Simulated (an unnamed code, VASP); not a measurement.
One calculation of ScAlN2, two programs

```xyz
8
Lattice="-2.1968 2.1968 4.1969 2.1968 -2.1968 4.1969 2.1968 2.1968 -4.1969" Properties=species:S:1:pos:R:3 pbc="T T T"
Sc    0.0000    2.1968    2.0984
Sc    0.0000    0.0000    0.0000
Al    2.1968    0.0000    2.0984
Al    0.0000    0.0000    4.1969
N     2.1968    0.0000    4.0949
N     2.1968    0.0000    0.1019
N     0.0000    0.0000    2.2004
N     0.0000    0.0000    6.1934
```

Alike in both runs: functional PBE; k mesh 10 × 10 × 10; occupations gaussian, width 0.02 eV; no spin polarisation.

The unnamed code relaxed the structure, and its values are those at the end. VASP's run is a single point on that final structure, the one shown.

|  | VASP | unnamed code |
| --- | --- | --- |
| version | VASP 6.6.1 | unnamed code |
| potentials or method | VASP PAW PBE potentials, release 64 (Sc_sv, Al, N) | scalar-relativistic, plane waves, PAW |
| plane-wave cutoff (eV) | 600 | 420 |
| valence electrons in the cell | 48 | 48 |

|  | VASP | unnamed code | unnamed code less VASP |
| --- | --- | --- | --- |
| gap on the k mesh at the Fermi level (eV) | 0.96 | 0.98 | +0.019 |
| least direct gap on the mesh (eV) | 1.05 | 1.07 | +0.019 |
| pressure (GPa) | 0.5 | 0.0 | -0.51 |
| rms of the force components (eV/Å) | 0.018 | 0.001 | -0.0166 |

With one functional, cell and mesh, what is left measures potentials, basis and numerics.

Time and hardware:

|  | unnamed code | VASP |
| --- | --- | --- |
| wall time | 34 s | not given |
| run on | 1 thread | 1 core |
| processor | Intel Xeon 6975P-C (Granite Rapids) | virtual AMD Turin |
| launch command | `dft run input.yaml --threads 1 --pin off --max-ram 2560MiB --backend cpu --events-out ev --progress --plain --runs-dir out` | `mpirun -np 1 vasp_std > vasp.out` |

Each time is that of a single run on a host shared with other jobs, which can slow it. The unnamed code's time covers its whole relaxation, of 4 steps. The unnamed code was a development build. These times show the scale of the cost.
